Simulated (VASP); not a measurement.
# CO2 (I-42d) in VASP: further runs

CO2 is run at these levels: LDA, PBE; tasks: relaxation of cell and atoms.

Everything below comes from runs of VASP 6.6.1. Logs are shortened: lines on timing, memory, paths and dates and some standing lists are left out, and cuts for length are marked.

**1. The cell of the first run**

It takes space group I-42d (No. 122, tetragonal). The conventional cell has a = 3.964 Å, b = 3.964 Å, c = 5.984 Å, α = 90.00°, β = 90.00°, γ = 90.00°. C (site symmetry -4) has 4 O at 1.40 Å within 1.9 Å. Within 1.9 Å of O (site symmetry 2) lie 2 C at 1.40 Å.

**2. Relaxation of cell and atoms, LDA**

Input file INCAR:

```
PREC     = Accurate       # precision mode
ENCUT    = 600            # plane-wave cutoff, eV
EDIFF    = 1E-6           # SCF threshold, eV
ISMEAR   = -1             # smearing method
SIGMA    = 0.02           # smearing width, eV
LREAL    = False          # projectors in reciprocal space
LASPH    = True           # aspherical terms in the spheres
NELM     = 80             # most SCF steps
ALGO     = Normal         # electronic algorithm
ISIF     = 3              # what is computed and relaxed
LWAVE    = False          # write WAVECAR
LCHARG   = False          # write CHGCAR
GGA      = CA             # functional
IBRION   = 2              # ionic algorithm
NSW      = 80             # ionic steps
EDIFFG   = -0.005         # ionic threshold
```

Input file KPOINTS:

```
Automatic mesh
0
Gamma
  8 8 8
```

Input file POSCAR:

```
CO2
1.0
   -1.9820894979      1.9820894979      2.9921390120
    1.9820894979     -1.9820894979      2.9921390120
    1.9820894979      1.9820894979     -2.9921390120
C O
2 4
Direct
    0.0000000000      0.0000000000      0.0000000000
    0.7500000000      0.2500000000      0.5000000000
    0.3750000000      0.2893442444      0.4143442444
    0.7106557556      0.1250000000      0.0856557556
    0.8750000000      0.9606557556      0.5856557556
    0.0393442444      0.6250000000      0.9143442444
```

Potentials or basis: VASP PAW LDA potentials, release 64 (C, O).

Launch:

```sh
> cat potpaw_LDA.64/C/POTCAR potpaw_LDA.64/O/POTCAR > POTCAR
> mpirun -np 1 vasp_std > vasp.out
```

OUTCAR:

```text
PREC = Accurate
   ENCUT = 600
   EDIFF = 1E-6
   ISMEAR = -1
   LREAL = False
   LASPH = True
   NELM = 80
   ISIF = 3
   GGA = CA
   IBRION = 2
   NSW = 80
   EDIFFG = -0.005

 ion  position               nearest neighbor table
   1  0.000  0.000  0.000-   4 1.40   5 1.40   6 1.40   3 1.40
   2  0.750  0.250  0.500-   3 1.40   4 1.40   5 1.40   6 1.40
   3  0.375  0.289  0.414-   2 1.40   1 1.40
   4  0.711  0.125  0.086-   1 1.40   2 1.40
   5  0.875  0.961  0.586-   1 1.40   2 1.40
   6  0.039  0.625  0.914-   1 1.40   2 1.40

  LATTYP: Found a body centered tetragonal cell.
 ALAT       =     3.9641789958
 C/A-ratio  =     1.5095882477

  Lattice vectors:

 A1 = (  -1.9820894979,   1.9820894979,   2.9921390120)
 A2 = (   1.9820894979,  -1.9820894979,   2.9921390120)
 A3 = (   1.9820894979,   1.9820894979,  -2.9921390120)

Analysis of symmetry for initial positions (statically):
=====================================================================
 Subroutine PRICEL returns:
 Original cell was already a primitive cell.

 Routine SETGRP: Setting up the symmetry group for a
 body centered tetragonal supercell.

 Subroutine GETGRP returns: Found  8 space group operations
 (whereof  4 operations were pure point group operations)
 out of a pool of 16 trial point group operations.

The static configuration has the point symmetry S_4 .
 The point group associated with its full space group is D_2d.

Analysis of symmetry for dynamics (positions and initial velocities):
=====================================================================
 Subroutine PRICEL returns:
 Original cell was already a primitive cell.

 Routine SETGRP: Setting up the symmetry group for a
 body centered tetragonal supercell.

 Subroutine GETGRP returns: Found  8 space group operations
 (whereof  4 operations were pure point group operations)
 out of a pool of 16 trial point group operations.

The dynamic configuration has the point symmetry S_4 .
 The point group associated with its full space group is D_2d.

 Subroutine INISYM returns: Found  8 space group operations
 (whereof  4 operations are pure point group operations),
 and found     1 'primitive' translations

----------------------------------------------------------------------------------------

                                     Primitive cell

  volume of cell :      47.0206

  direct lattice vectors                    reciprocal lattice vectors
    -1.982089498  1.982089498  2.992139012     0.000000000  0.252259043  0.167104536
     1.982089498 -1.982089498  2.992139012     0.252259043  0.000000000  0.167104536
     1.982089498  1.982089498 -2.992139012     0.252259043  0.252259043  0.000000000

  length of vectors
     4.100030905  4.100030905  4.100030905     0.302586435  0.302586435  0.356748160

  position of ions in fractional coordinates (direct lattice)
     0.000000000  0.000000000  0.000000000
     0.750000000  0.250000000  0.500000000
     0.375000000  0.289344244  0.414344244
     0.710655756  0.125000000  0.085655756
     0.875000000  0.960655756  0.585655756
     0.039344244  0.625000000  0.914344244

  ion indices of the primitive-cell ions
   primitive index   ion index
                 1           1
                 2           2
                 3           3
                 4           4
                 5           5
                 6           6

----------------------------------------------------------------------------------------

 KPOINTS: Automatic mesh

Automatic generation of k-mesh.
 Grid dimensions read from file:
 generate k-points for:    8    8    8

 Generating k-lattice:

  Cartesian coordinates                     Fractional coordinates (reciprocal lattice)
     0.000000000  0.031532380  0.020888067     0.125000000 -0.000000000  0.000000000
     0.031532380  0.000000000  0.020888067    -0.000000000  0.125000000  0.000000000
     0.031532380  0.031532380  0.000000000     0.000000000  0.000000000  0.125000000

  Length of vectors
     0.037823304  0.037823304  0.044593520

  Shift w.r.t. Gamma in fractional coordinates (k-lattice)
     0.000000000  0.000000000  0.000000000

 Subroutine IBZKPT returns following result:
 ===========================================

 Found     59 irreducible k-points:

 Following reciprocal coordinates:
            Coordinates               Weight
  0.000000  0.000000  0.000000      1.000000
  0.125000  0.000000  0.000000      8.000000
  0.250000  0.000000  0.000000      8.000000
  0.375000  0.000000  0.000000      8.000000
  0.500000  0.000000  0.000000      4.000000
  0.125000  0.125000  0.000000      8.000000
[... 16 lines left out ...]
  0.250000  0.125000  0.125000     16.000000
  0.375000  0.125000  0.125000      8.000000
 [... further k-points ...]
   k-points           NKPTS =     59   k-points in BZ     NKDIM =     59   number of bands    NBANDS=     20
   number of dos      NEDOS =    301   number of ions     NIONS =      6
   total plane-waves  NPLWV =  46656
   dimension x,y,z NGX =    36 NGY =   36 NGZ =   36
   dimension x,y,z NGXF=    72 NGYF=   72 NGZF=   72
   ions per type =               2   4
   NGX,Y,Z   is equivalent  to a cutoff of  14.60, 14.60, 14.60 a.u.
   NGXF,Y,Z  is equivalent  to a cutoff of  29.19, 29.19, 29.19 a.u.
 SYSTEM =  unknown system
   PREC   = accura    normal or accurate (medium, high low for compatibility)
   ISTART =      0    job   : 0-new  1-cont  2-samecut
   ICHARG =      2    charge: 1-file 2-atom 10-const
   ISPIN  =      1    spin polarized calculation?
   LNONCOLLINEAR =      F non collinear calculations
   LSORBIT =      F    spin-orbit coupling
   LASPH  =      T    aspherical Exc in radial PAW
   ENCUT  =  600.0 eV  44.10 Ry    6.64 a.u.   8.19  8.19  8.19*2*pi/ulx,y,z
   NELM   =     80;   NELMIN=  2; NELMDL= -5     # of ELM steps
   EDIFF  = 0.1E-05   stopping-criterion for ELM
   LREAL  =      F    real-space projection
   EDIFFG = -.5E-02   stopping-criterion for IOM
   NSW    =     80    number of steps for IOM
   IBRION =      2    ionic relax: 0-MD 1-quasi-New 2-CG
   NFREE  =      1    steps in history (QN), initial steepest desc. (CG)
   ISIF   =      3    stress and relaxation
   ISYM   =      2    0-nonsym 1-usesym 2-fastsym
   POTIM  = 0.5000    time-step for ionic-motion
   TEBEG  =    0.0;   TEEND  =   0.0 temperature during run
   PSTRESS=    0.0 pullay stress
   NELECT =      32.0000    total number of electrons
   NUPDOWN=      -1.0000    fix difference up-down
   EMIN   =  10.00;   EMAX   =-10.00  energy-range for DOS
   EFERMI =   0.00;   METHOD = LEGACY
   ISMEAR =    -1;   SIGMA  =   0.02  broadening in eV -4-tet -1-fermi 0-gaus
   EFERMI_NEDOS =   21; number of points for ismear=-14 and -15
   IALGO  =     38    algorithm
   IMIX   =      4    mixing-type and parameters
     AMIX     =   0.40;   BMIX     =  1.00
     AMIX_MAG =   1.60;   BMIX_MAG =  1.00
  volume/ion in A,a.u.               =       7.84        52.89
  Fermi-wavevector in a.u.,A,eV,Ry     =   1.439999  2.721203 28.212985  2.073596
  Thomas-Fermi vector in A             =   2.558792
   LORBIT       =      0    0 simple, 1 ext, 2 COOP (PROOUT), +10 PAW based schemes
   GGA     = CA    functional components
   LHFCALC =     F    Hartree Fock is set to
   AEXX    =    0.0000 exact exchange contribution
   IVDW    =     0    specifies the selected vdW correction
   LEPSILON=     F    determine dielectric tensor
   LRPA    =     F    only Hartree local field effects (RPA)
 conjugate gradient relaxation of ions
 non-spin polarized calculation
  energy-cutoff  :      600.00
  volume of cell :       47.02
 maximum number of plane-waves:      1585
 NGX is ok and might be reduce to    36

--------------------------------------- Ionic step        1  -------------------------------------------

 number of electron      31.9999996 magnetization

 Free energy of the ion-electron system (eV)
  ---------------------------------------------------
  ext. energy  EPLUGINS =         0.00000000
  ---------------------------------------------------
  free energy    TOTEN  =       -49.05665791 eV

  energy without entropy =      -49.05665791  energy(sigma->0) =      -49.05665791

------------------------ aborting loop because EDIFF is reached ----------------------------------------

  FORCE on cell =-STRESS in cart. coord.  units (eV):
  Direction    XX          YY          ZZ          XY          YZ          ZX
  --------------------------------------------------------------------------------------
  -------------------------------------------------------------------------------------
  Total       -3.5635091     -3.5635091     -3.4156251      0.0000000     -0.0000000      0.0000000
  in kB     -121.4227812   -121.4227812   -116.3837911      0.0000000     -0.0000000      0.0000000
  external PRESSURE =    -119.7431178 kB  Pullay stress =       0.0000000 kB
[... 101 lines left out ...]
  FREE ENERGIE OF THE ION-ELECTRON SYSTEM (eV)
  ---------------------------------------------------
  free  energy   TOTEN  =       -49.1273609178 eV

  energy  without entropy=      -49.1273609178  energy(sigma->0) =      -49.12736092

[... ionic steps 4 to 8 ...]

--------------------------------------- Ionic step        9  -------------------------------------------

 number of electron      32.0000000 magnetization

------------------------ aborting loop because EDIFF is reached ----------------------------------------

  FORCE on cell =-STRESS in cart. coord.  units (eV):
  Direction    XX          YY          ZZ          XY          YZ          ZX
  --------------------------------------------------------------------------------------
  -------------------------------------------------------------------------------------
  Total       -0.1985807     -0.1985807     -0.1243370      0.0000000      0.0000000      0.0000000
  in kB       -7.1787583     -7.1787583     -4.4948242      0.0000000      0.0000000      0.0000000
  external PRESSURE =      -6.2841136 kB  Pullay stress =       0.0000000 kB
[... 65 lines left out ...]
  energy  without entropy=      -49.1470279519  energy(sigma->0) =      -49.14702795

--------------------------------------- Ionic step       11  -------------------------------------------

 number of electron      32.0000001 magnetization

 Free energy of the ion-electron system (eV)
  ---------------------------------------------------
  ext. energy  EPLUGINS =         0.00000000
  ---------------------------------------------------
  free energy    TOTEN  =       -49.14776047 eV

  energy without entropy =      -49.14776047  energy(sigma->0) =      -49.14776047

 E-fermi :   3.0269     XC(G=0): -12.0288

 val. band max:        2.6256804750   @ k =   0.5000   0.0000   0.0000
 cond. band min:      10.1171215715   @ k =   0.0000   0.0000   0.0000
 fundamental gap:      7.4914410966
 Fermi energy:         3.0269246425

 k-point     1 :       0.0000    0.0000    0.0000
  band No.  band energies     occupation
      1     -21.7235      2.00000
      2     -16.3038      2.00000
      3     -16.3038      2.00000
      4     -15.5888      2.00000
      5     -12.1016      2.00000
      6      -7.4582      2.00000
[... 12 lines left out ...]
     19      12.1542      0.00000
[... 513 lines left out ...]
      4     -16.1846      2.00000
      5      -9.9563      2.00000
      6      -7.9417      2.00000
[... 12 lines left out ...]
     19      12.5021      0.00000
     20      12.8924      0.00000

 [... further k-points ...]

------------------------ aborting loop because EDIFF is reached ----------------------------------------

  FORCE on cell =-STRESS in cart. coord.  units (eV):
  Direction    XX          YY          ZZ          XY          YZ          ZX
  --------------------------------------------------------------------------------------
  -------------------------------------------------------------------------------------
  Total       -0.0036253     -0.0036253     -0.0082284      0.0000000      0.0000000      0.0000000
  in kB       -0.1312924     -0.1312924     -0.2979974      0.0000000      0.0000000      0.0000000
  external PRESSURE =      -0.1868607 kB  Pullay stress =       0.0000000 kB
[... 21 lines left out ...]
  FREE ENERGIE OF THE ION-ELECTRON SYSTEM (eV)
  ---------------------------------------------------
  free  energy   TOTEN  =       -49.1477604695 eV

  energy  without entropy=      -49.1477604695  energy(sigma->0) =      -49.14776047

 reached required accuracy - stopping structural energy minimisation
```

It took 2.6 min on 1 thread of Intel Xeon 6975P-C (Granite Rapids), shared host; peak memory 0.2 GiB.

What came out:

| Item | Value |
| --- | --- |
| Free energy | -49.1478 eV |
| Relaxed volume | 7.37 Å³/atom |
| Relaxed cell | a = 4.026 Å, b = 4.026 Å, c = 4.026 Å, α = 122.53°, β = 122.53°, γ = 85.67° |
| Space group after relaxing (to 0.1 Å) | I-42d (No. 122) |
| Energy gained by relaxing | 15.2 meV/atom |
| Ionic steps | 11 |
| Pressure after relaxing | 0.0 GPa |
| Band gap on the k mesh | 7.49 eV (least direct gap 7.96 eV) |

Step by step:
```
step  energy change (eV)  largest force (eV/Å)  pressure (GPa)  volume (Å³)
   1              0.0000                0.4075          -11.97        47.02
   2              0.0811                1.4293           18.07        43.15
   3             -0.0707                0.2847           -1.14        45.39
   4             -0.0707                0.2996           -0.91        45.36
   5             -0.0838                0.1667           -0.47        44.89
   6             -0.0884                0.0056            0.10        44.32
   7             -0.0885                0.0184            0.05        44.39
   8             -0.0897                0.0007           -0.15        44.37
   9             -0.0909                0.0401           -0.63        44.32
  10             -0.0904                0.0782            1.13        44.09
  11             -0.0911                0.0009           -0.02        44.24
```

Final structure:
```
C O
1.0
    -1.93550    1.93550    2.95233
     1.93550   -1.93550    2.95233
     1.93550    1.93550   -2.95233
C O
2 4
Cartesian
  0.0000 0.0000 0.0000
  0.0000 1.9355 1.4762
  0.6582 0.9677 0.7381
  -0.9677 1.2773 2.2143
  1.2773 0.9677 3.6904
  2.9032 0.6582 -0.7381
```

A k mesh can miss the band edges. Zero-point motion and thermal expansion aren't in these numbers.

**3. Relaxation of cell and atoms, PBE**

This run uses another cell than the first one, of 6.22 Å³/atom.

Input file INCAR:

```
SYSTEM = CO2
PREC = Accurate
ENCUT = 600
EDIFF = 1E-6
ISMEAR = -1
SIGMA = 0.02
LREAL = .FALSE.
LASPH = .TRUE.
NELM = 100
ALGO = Normal
ISIF = 3
LWAVE = .FALSE.
LCHARG = .FALSE.
GGA = PE
IBRION = 2
NSW = 80
EDIFFG = -0.005
```

Input file KPOINTS:

```
regular mesh
0
G
  10 10 10
  0 0 0
```

Input file POSCAR:

```
CO2
1.0
   -1.7759000000      1.7759000000      2.9592000000
    1.7759000000     -1.7759000000      2.9592000000
    1.7759000000      1.7759000000     -2.9592000000
C O
2 4
Direct
    0.0000000000      0.0000000000      0.0000000000
    0.7500000000      0.2500000000      0.5000000000
    0.3750000000      0.3390000000      0.4640000000
    0.6610000000      0.1250000000      0.0360000000
    0.8750000000      0.9110000000      0.5360000000
    0.0890000000      0.6250000000      0.9640000000
```

Potentials or basis: VASP PAW PBE potentials, release 64 (C, O).

Launch:

```sh
> cat potpaw_PBE.64/C/POTCAR potpaw_PBE.64/O/POTCAR > POTCAR
> mpirun -np 1 vasp_std > vasp.out
```

Run time: 5.3 min. Hardware: 1 thread of Intel Xeon 6975P-C (Granite Rapids), shared host; peak memory 0.23 GiB.

The run converged. Its results:

```
Free energy                           : -43.4067 eV
Relaxed volume                        : 7.86 Å³/atom
Relaxed cell                          : a = 4.105 Å, b = 4.105 Å, c = 4.105 Å, α = 122.20°, β = 122.20°, γ = 86.23°
Space group after relaxing (to 0.1 Å) : I-42d (No. 122)
Energy gained by relaxing             : 225.9 meV/atom
Ionic steps                           : 22
Pressure after relaxing               : 0.0 GPa
Band gap on the k mesh                : 7.62 eV (least direct gap 8.06 eV)
```

The path:
```csv
step,energy change (eV),largest force (eV/Å),pressure (GPa),volume (Å³)
1,0.0000,1.2826,39.58,37.33
2,-0.8583,1.9471,-14.91,46.26
3,-0.9004,1.8327,-7.33,44.36
4,-1.1699,0.5048,6.37,45.28
5,-1.1868,0.0606,3.45,45.10
6,-1.2723,0.0035,0.32,46.27
7,-1.3271,0.0795,-5.31,48.61
8,-1.3287,0.0628,-4.30,48.17
9,-1.3391,0.4189,3.96,47.07
10,-1.3480,0.2192,0.51,47.52
11,-1.3543,0.0146,-0.72,47.43
12,-1.3544,0.0171,-0.55,47.44
13,-1.3547,0.0419,0.33,47.23
14,-1.3547,0.0366,0.14,47.28
15,-1.3550,0.0032,-0.05,47.23
16,-1.3550,0.0095,-0.07,47.22
17,-1.3551,0.0014,0.11,47.18
18,-1.3551,0.0032,0.19,47.15
19,-1.3551,0.0150,-0.15,47.20
20,-1.3551,0.0074,-0.02,47.18
21,-1.3551,0.0066,0.00,47.18
22,-1.3551,0.0006,0.04,47.18
```

Final structure:
```
C O
1.0
    -1.98397    1.98397    2.99659
     1.98397   -1.98397    2.99659
     1.98397    1.98397   -2.99659
C O
2 4
Direct
  0.00000 0.00000 0.00000
  0.75000 0.25000 0.50000
  0.37500 0.28971 0.41471
  0.71029 0.12500 0.08529
  0.87500 0.96029 0.58529
  0.03971 0.62500 0.91471
```

Levels at points of the mesh, in eV from the valence-band top:
| k point | band 14 | band 15 | band 16 | band 17 | band 18 | band 19 |
| --- | --- | --- | --- | --- | --- | --- |
| (0.00, 0.00, 0.00) | -0.87 | -0.87 | -0.44 | 7.62 | 9.01 | 9.16 |
| (0.50, 0.00, 0.00) | -1.34 | -0.41 | 0.00 | 8.16 | 9.34 | 9.50 |
| (0.50, 0.50, 0.00) | -0.64 | -0.50 | -0.50 | 8.77 | 8.77 | 9.81 |
| (0.50, 0.50, 0.50) | -2.81 | 0.00 | 0.00 | 8.84 | 8.84 | 10.51 |

Caveat: the volume moved by over 15 % at a fixed basis, so the end points are rough. Zero-point motion and thermal expansion aren't in these numbers.
